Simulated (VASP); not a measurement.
# PbF2 (Immm) in VASP: a series of runs

The runs below take PbF2 through single point, with r2SCAN.

Everything below comes from runs of VASP 6.6.1. Logs are shortened: lines on timing, memory, paths and dates and some standing lists are left out, and cuts for length are marked.

**1. The cell of the first run**

The structure is orthorhombic, space group Immm (No. 71). Conventional cell: a = 3.990 Å, b = 4.410 Å, c = 5.940 Å, α = 90.00°, β = 90.00°, γ = 90.00°. Within 3.3 Å of Pb (site symmetry mmm) lie 8 F at 2.49 to 2.66 Å. F (site symmetry mm2) has 4 Pb at 2.49 to 2.66 Å and 6 F at 2.97 Å within 3.3 Å.

**2. Single point, r2SCAN (strain -0.1000 x Voigt [0, 0, 0, 0, 1, 0])**

Contents of POSCAR:

```
PbF2
1.0
   -0.1484925000      2.9698500000      2.9698500000
    2.8213575000      0.0000000000      2.8213575000
    2.9698500000      2.9698500000     -0.1484925000
Pb F
1 2
Direct
    0.0000000000      0.0000000000      0.0000000000
    0.2500000000      0.2500000000      0.2500000000
    0.7500000000      0.7500000000      0.7500000000
```

Contents of INCAR.step1:

```
PREC = Accurate
ENCUT = 520
ISMEAR = 0
SIGMA = 0.05
LREAL = False
LASPH = True
NELM = 60
NBANDS = 21
GGA = PE
ALGO = Normal
EDIFF = 1E-4
LWAVE = True
LCHARG = False
```

Contents of INCAR.step2:

```
PREC = Accurate
ENCUT = 520
EDIFF = 1E-7
ISMEAR = 0
SIGMA = 0.05
LREAL = False
LASPH = True
NELM = 60
ALGO = Normal
ISIF = 2
LWAVE = False
LCHARG = False
METAGGA = R2SCAN
LMIXTAU = True
NBANDS = 21
ISTART = 1
```

Contents of KPOINTS:

```
regular mesh
0
Gamma
  8 8 8
```

Potentials or basis: VASP PAW PBE potentials, release 64 (Pb_d, F).

Command:

```
$ cat potpaw_PBE.64/Pb_d/POTCAR potpaw_PBE.64/F/POTCAR > POTCAR
$ cp INCAR.step1 INCAR
$ mpirun -np 1 vasp_std > vasp.out
$ cp INCAR.step2 INCAR
$ mpirun -np 1 vasp_std > vasp.out
```

OUTCAR:

```text
PREC = Accurate
   ENCUT = 520
   EDIFF = 1E-7
   ISMEAR = 0
   LREAL = False
   LASPH = True
   NELM = 60
   ISIF = 2
   METAGGA = R2SCAN
   ISTART = 1

 ion  position               nearest neighbor table
   1  0.000  0.000  0.000-   3 2.49   2 2.49   3 2.49   2 2.49   3 2.66   2 2.66   3 2.66   2 2.66

   2  0.250  0.250  0.250-   1 2.49   1 2.49   1 2.66   1 2.66
   3  0.750  0.750  0.750-   1 2.49   1 2.49   1 2.66   1 2.66

  LATTYP: Found a body centered orthorhombic cell.
 ALAT       =     3.9900020408
 B/A-ratio  =     1.1052631579
 C/A-ratio  =     1.4886458551

  Lattice vectors:

 A1 = (   2.9698500000,  -2.9698500000,  -0.1484925000)
 A2 = (  -2.9698500000,  -2.9698500000,   0.1484925000)
 A3 = (   0.1484925000,   2.9698500000,  -2.9698500000)

Analysis of symmetry for initial positions (statically):
=====================================================================
 Subroutine PRICEL returns:
 Original cell was already a primitive cell.

 Routine SETGRP: Setting up the symmetry group for a
 body centered orthorhombic supercell.

 Subroutine GETGRP returns: Found  8 space group operations
 (whereof  8 operations were pure point group operations)
 out of a pool of  8 trial point group operations.

The static configuration has the point symmetry D_2h.

Analysis of symmetry for dynamics (positions and initial velocities):
=====================================================================
 Subroutine PRICEL returns:
 Original cell was already a primitive cell.

 Routine SETGRP: Setting up the symmetry group for a
 body centered orthorhombic supercell.

 Subroutine GETGRP returns: Found  8 space group operations
 (whereof  8 operations were pure point group operations)
 out of a pool of  8 trial point group operations.

The dynamic configuration has the point symmetry D_2h.

 Subroutine INISYM returns: Found  8 space group operations
 (whereof  8 operations are pure point group operations),
 and found     1 'primitive' translations

----------------------------------------------------------------------------------------

                                     Primitive cell

  volume of cell :      52.2572

  direct lattice vectors                    reciprocal lattice vectors
    -0.148492500  2.969850000  2.969850000    -0.160341592  0.168358671  0.160341592
     2.821357500  0.000000000  2.821357500     0.177219654 -0.168358671  0.177219654
     2.969850000  2.969850000 -0.148492500     0.160341592  0.168358671 -0.160341592

  length of vectors
     4.202626330  3.990002041  4.202626330     0.282424316  0.301924252  0.282424316

  position of ions in fractional coordinates (direct lattice)
     0.000000000  0.000000000  0.000000000
     0.250000000  0.250000000  0.250000000
     0.750000000  0.750000000  0.750000000

  ion indices of the primitive-cell ions
   primitive index   ion index
                 1           1
                 2           2
                 3           3

----------------------------------------------------------------------------------------

 KPOINTS: regular mesh

Automatic generation of k-mesh.
 Grid dimensions read from file:
 generate k-points for:    8    8    8

 Generating k-lattice:

  Cartesian coordinates                     Fractional coordinates (reciprocal lattice)
    -0.020042699  0.021044834  0.020042699     0.125000000  0.000000000 -0.000000000
     0.022152457 -0.021044834  0.022152457     0.000000000  0.125000000 -0.000000000
     0.020042699  0.021044834 -0.020042699    -0.000000000  0.000000000  0.125000000

  Length of vectors
     0.035303040  0.037740531  0.035303040

  Shift w.r.t. Gamma in fractional coordinates (k-lattice)
     0.000000000  0.000000000  0.000000000

 Subroutine IBZKPT returns following result:
 ===========================================

 Found     95 irreducible k-points:

 Following reciprocal coordinates:
            Coordinates               Weight
  0.000000  0.000000  0.000000      1.000000
  0.125000  0.000000 -0.000000      4.000000
  0.250000  0.000000 -0.000000      4.000000
  0.375000  0.000000 -0.000000      4.000000
  0.500000  0.000000 -0.000000      2.000000
 -0.000000  0.125000  0.000000      4.000000
[... 16 lines left out ...]
  0.125000  0.375000  0.000000      8.000000
  0.250000  0.375000 -0.000000      8.000000
 [... further k-points ...]
   k-points           NKPTS =     95   k-points in BZ     NKDIM =     95   number of bands    NBANDS=     21
   number of dos      NEDOS =    301   number of ions     NIONS =      3
   total plane-waves  NPLWV =  30720
   dimension x,y,z NGX =    32 NGY =   30 NGZ =   32
   dimension x,y,z NGXF=    64 NGYF=   60 NGZF=   64
   ions per type =               1   2
   NGX,Y,Z   is equivalent  to a cutoff of  12.66, 12.50, 12.66 a.u.
   NGXF,Y,Z  is equivalent  to a cutoff of  25.32, 25.00, 25.32 a.u.
 SYSTEM =  unknown system
   PREC   = accura    normal or accurate (medium, high low for compatibility)
   ISTART =      1    job   : 0-new  1-cont  2-samecut
   ICHARG =      0    charge: 1-file 2-atom 10-const
   ISPIN  =      1    spin polarized calculation?
   LNONCOLLINEAR =      F non collinear calculations
   LSORBIT =      F    spin-orbit coupling
   LASPH  =      T    aspherical Exc in radial PAW
   ENCUT  =  520.0 eV  38.22 Ry    6.18 a.u.   7.81  7.42  7.81*2*pi/ulx,y,z
   NELM   =     60;   NELMIN=  2; NELMDL=  0     # of ELM steps
   EDIFF  = 0.1E-06   stopping-criterion for ELM
   LREAL  =      F    real-space projection
   EDIFFG = 0.1E-05   stopping-criterion for IOM
   NSW    =      0    number of steps for IOM
   IBRION =     -1    ionic relax: 0-MD 1-quasi-New 2-CG
   NFREE  =      0    steps in history (QN), initial steepest desc. (CG)
   ISIF   =      2    stress and relaxation
   ISYM   =      2    0-nonsym 1-usesym 2-fastsym
   POTIM  = 0.5000    time-step for ionic-motion
   TEBEG  =    0.0;   TEEND  =   0.0 temperature during run
   PSTRESS=    0.0 pullay stress
   NELECT =      28.0000    total number of electrons
   NUPDOWN=      -1.0000    fix difference up-down
   EMIN   =  10.00;   EMAX   =-10.00  energy-range for DOS
   EFERMI =   0.00;   METHOD = LEGACY
   ISMEAR =     0;   SIGMA  =   0.05  broadening in eV -4-tet -1-fermi 0-gaus
   EFERMI_NEDOS =   21; number of points for ismear=-14 and -15
   IALGO  =     38    algorithm
   IMIX   =      4    mixing-type and parameters
     AMIX     =   0.40;   BMIX     =  1.00
     AMIX_MAG =   1.60;   BMIX_MAG =  1.00
  volume/ion in A,a.u.               =      17.42       117.55
  Fermi-wavevector in a.u.,A,eV,Ry     =   1.329675  2.512721 24.055569  1.768034
  Thomas-Fermi vector in A             =   2.458819
   LORBIT       =      0    0 simple, 1 ext, 2 COOP (PROOUT), +10 PAW based schemes
   METAGGA = R2SCAN    functional components
   LHFCALC =     F    Hartree Fock is set to
   AEXX    =    0.0000 exact exchange contribution
   IVDW    =     0    specifies the selected vdW correction
   LEPSILON=     F    determine dielectric tensor
   LRPA    =     F    only Hartree local field effects (RPA)
 non-spin polarized calculation
 Gauss-broadening in eV      SIGMA  =   0.05
  energy-cutoff  :      520.00
  volume of cell :       52.26
 maximum number of plane-waves:      1426
   NGX = 15   NGY = 15   NGZ = 15

 number of electron      27.9999992 magnetization

 Free energy of the ion-electron system (eV)
  ---------------------------------------------------
  ext. energy  EPLUGINS =         0.00000000
  ---------------------------------------------------
  free energy    TOTEN  =       -70.10634769 eV

  energy without entropy =      -70.10634769  energy(sigma->0) =      -70.10634769

 E-fermi :   1.8501     XC(G=0):  -9.9853

 val. band max:        1.5648440983   @ k =   0.2500  -0.3750   0.2500
 cond. band min:       6.3818556737   @ k =   0.5000   0.5000  -0.0000
 fundamental gap:      4.8170115754
 Fermi energy:         1.8500605434

 k-point     1 :       0.0000    0.0000    0.0000
  band No.  band energies     occupation
      1     -20.9196      2.00000
      2     -20.3394      2.00000
      3     -13.4018      2.00000
      4     -13.3953      2.00000
      5     -13.3794      2.00000
      6     -13.3421      2.00000
[... 13 lines left out ...]
     20      17.4742      0.00000
     21      19.0127      0.00000

 k-point     2 :       0.1250    0.0000   -0.0000
  band No.  band energies     occupation
      1     -20.8939      2.00000
      2     -20.3628      2.00000
      3     -13.3941      2.00000
      4     -13.3744      2.00000
      5     -13.3722      2.00000
      6     -13.3410      2.00000
[... 13 lines left out ...]
     20      17.2250      0.00000
     21      18.6347      0.00000

 k-point     3 :       0.2500    0.0000   -0.0000
  band No.  band energies     occupation
      1     -20.8252      2.00000
      2     -20.4255      2.00000
      3     -13.3852      2.00000
      4     -13.3683      2.00000
      5     -13.3403      2.00000
      6     -13.3323      2.00000
[... 13 lines left out ...]
     20      16.8392      0.00000
     21      17.5156      0.00000
[... 457 lines left out ...]
 k-point    23 :       0.1250    0.3750    0.0000
  band No.  band energies     occupation
      1     -20.7298      2.00000
      2     -20.5037      2.00000
      3     -13.3787      2.00000
      4     -13.3737      2.00000
      5     -13.3354      2.00000
      6     -13.2949      2.00000
[... 13 lines left out ...]
     20      16.8588      0.00000
     21      17.7035      0.00000

 k-point    24 :       0.2500    0.3750   -0.0000
  band No.  band energies     occupation
      1     -20.7234      2.00000
      2     -20.5067      2.00000
      3     -13.3729      2.00000
      4     -13.3563      2.00000
      5     -13.3383      2.00000
      6     -13.2948      2.00000
[... 13 lines left out ...]
     20      17.5989      0.00000
     21      18.4154      0.00000

 [... further k-points ...]

------------------------ aborting loop because EDIFF is reached ----------------------------------------

  FORCE on cell =-STRESS in cart. coord.  units (eV):
  Direction    XX          YY          ZZ          XY          YZ          ZX
  --------------------------------------------------------------------------------------
  -------------------------------------------------------------------------------------
  Total        0.0528768      0.0819067      0.0528768      0.0000000      0.0000000      1.1159843
  in kB        1.6211725      2.5112130      1.6211725      0.0000000      0.0000000     34.2154482
  external PRESSURE =       1.9178527 kB  Pullay stress =       0.0000000 kB

 VOLUME and BASIS-vectors are now :
 -----------------------------------------------------------------------------
  energy-cutoff  :      520.00
  volume of cell :       52.26
      direct lattice vectors                 reciprocal lattice vectors
    -0.148492500  2.969850000  2.969850000    -0.160341592  0.168358671  0.160341592
     2.821357500  0.000000000  2.821357500     0.177219654 -0.168358671  0.177219654
     2.969850000  2.969850000 -0.148492500     0.160341592  0.168358671 -0.160341592

 POSITION                                       TOTAL-FORCE (eV/Angst)
 -----------------------------------------------------------------------------------
      0.00000      0.00000      0.00000        -0.000000     -0.000000      0.000000
      1.41068      1.48493      1.41068         0.000000      0.283252     -0.000000
      4.23204      4.45477      4.23204         0.000000     -0.283252      0.000000
 -----------------------------------------------------------------------------------
    total drift:                                0.000000     -0.000000      0.000000

  FREE ENERGIE OF THE ION-ELECTRON SYSTEM (eV)
  ---------------------------------------------------
  free  energy   TOTEN  =       -70.1063476915 eV

  energy  without entropy=      -70.1063476915  energy(sigma->0) =      -70.10634769
```

It took 2.5 min on 1 thread of Intel Xeon 6975P-C (Granite Rapids), shared host; peak memory 0.24 GiB.

What came out:

```yaml
Free_energy: -70.1063 eV
Pressure: 0.2 GPa
Largest_force: 0.283 eV/Å
Band_gap_on_the_k_mesh: 4.82 eV (least direct gap 5.00 eV)
```

Forces in eV/Å, atoms in the order of the input:
```
Pb   0.000  0.000  0.000
F    0.000  0.283  0.000
F    0.000 -0.283  0.000
```

Levels at points of the mesh, in eV from the valence-band top:
```
           k point  band 11  band 12  band 13  band 14  band 15  band 16  band 17  band 18
(0.00, 0.00, 0.00)    -2.63    -2.40    -2.25    -2.07     6.53     7.26     7.94    10.59
(0.50, 0.00, 0.00)    -2.82    -2.41    -2.37    -0.22     5.03     7.91     8.73    13.43
(0.00, 0.50, 0.00)    -2.85    -2.43    -2.41    -0.03     5.56     7.59     8.39    13.25
(0.50, 0.50, 0.00)    -1.86    -1.84    -1.82    -0.18     4.82     8.30     8.42     9.01
(0.50, 0.00, 0.50)    -1.87    -1.85    -1.77    -0.21     4.87     7.72     8.99     9.01
```

Caveat: the cell differs from its parent crystal (strain -0.1000 x Voigt [0, 0, 0, 0, 1, 0]); the PAW data sets were made with another functional, which shifts forces and pressure a little; spin-orbit coupling is left out, which moves the levels of the heavy elements.

**3. Single point, r2SCAN (strain +0.0750 x Voigt [0, 0, 0, 0, 1, 0])**

Contents of POSCAR:

```
PbF2
1.0
    0.1113693750      2.9698500000      2.9698500000
    3.0812193750      0.0000000000      3.0812193750
    2.9698500000      2.9698500000      0.1113693750
Pb F
1 2
Direct
    0.0000000000      0.0000000000      0.0000000000
    0.2500000000      0.2500000000      0.2500000000
    0.7500000000      0.7500000000      0.7500000000
```

Contents of INCAR.step1:

```
ALGO     = Normal         # electronic algorithm
EDIFF    = 1E-4           # SCF threshold, eV
ENCUT    = 520            # plane-wave cutoff, eV
GGA      = PE             # functional
ISMEAR   = 0              # smearing method
LASPH    = T              # aspherical terms in the spheres
LCHARG   = F              # write CHGCAR
LREAL    = F              # projectors in reciprocal space
LWAVE    = T              # write WAVECAR
NBANDS   = 21             # bands
NELM     = 80             # most SCF steps
PREC     = Accurate       # precision mode
SIGMA    = 0.05           # smearing width, eV
```

Contents of INCAR.step2:

```
ALGO     = Normal         # electronic algorithm
EDIFF    = 1E-7           # SCF threshold, eV
ENCUT    = 520            # plane-wave cutoff, eV
ISIF     = 2              # what is computed and relaxed
ISMEAR   = 0              # smearing method
ISTART   = 1            
LASPH    = T              # aspherical terms in the spheres
LCHARG   = F              # write CHGCAR
LMIXTAU  = T            
LREAL    = F              # projectors in reciprocal space
LWAVE    = F              # write WAVECAR
METAGGA  = R2SCAN         # meta-GGA
NBANDS   = 21             # bands
NELM     = 80             # most SCF steps
PREC     = Accurate       # precision mode
SIGMA    = 0.05           # smearing width, eV
```

Contents of KPOINTS:

```
k-points
0
Gamma
  8 8 8
```

Potentials or basis: VASP PAW PBE potentials, release 64 (Pb_d, F).

Command:

```
$ cat potpaw_PBE.64/Pb_d/POTCAR potpaw_PBE.64/F/POTCAR > POTCAR
$ cp INCAR.step1 INCAR
$ mpirun -np 1 vasp_std > vasp.out
$ cp INCAR.step2 INCAR
$ mpirun -np 1 vasp_std > vasp.out
```

Run time: 2.2 min. Hardware: 1 thread of Intel Xeon 6975P-C (Granite Rapids), shared host; peak memory 0.25 GiB.

The run converged. Its results:

- Free energy: -70.1307 eV
- Pressure: -0.2 GPa
- Largest force: 0.206 eV/Å
- Band gap on the k mesh: 4.87 eV (least direct gap 5.03 eV)

Forces in eV/Å, atoms in the order of the input:
```
Pb   0.000  0.000  0.000
F    0.000 -0.206  0.000
F    0.000  0.206  0.000
```

Stress tensor (GPa, compression positive):
```
-0.26  0.00 -2.53
 0.00 -0.21  0.00
-2.53  0.00 -0.26
```

Levels at points of the mesh, in eV from the valence-band top:
| k point | band 10 | band 11 | band 12 | band 13 | band 14 | band 15 | band 16 | band 17 | band 18 | band 19 |
| --- | --- | --- | --- | --- | --- | --- | --- | --- | --- | --- |
| (0.00, 0.00, 0.00) | -2.62 | -2.61 | -2.30 | -2.18 | -2.05 | 6.73 | 7.27 | 7.79 | 10.63 | 15.84 |
| (0.50, 0.00, 0.00) | -2.95 | -2.81 | -2.37 | -2.36 | -0.02 | 5.53 | 7.76 | 8.36 | 13.31 | 13.75 |
| (0.00, 0.50, 0.00) | -2.90 | -2.78 | -2.35 | -2.33 | -0.17 | 5.13 | 8.00 | 8.61 | 13.45 | 14.11 |
| (0.50, 0.50, 0.00) | -3.72 | -1.79 | -1.78 | -1.77 | -0.16 | 4.87 | 8.36 | 8.42 | 9.05 | 14.92 |
| (0.50, 0.00, 0.50) | -3.65 | -1.80 | -1.78 | -1.73 | -0.18 | 4.90 | 7.91 | 8.86 | 9.04 | 14.96 |

Caveat: the cell differs from its parent crystal (strain +0.0750 x Voigt [0, 0, 0, 0, 1, 0]); the PAW data sets were made with another functional, which shifts forces and pressure a little; spin-orbit coupling is left out, which moves the levels of the heavy elements.
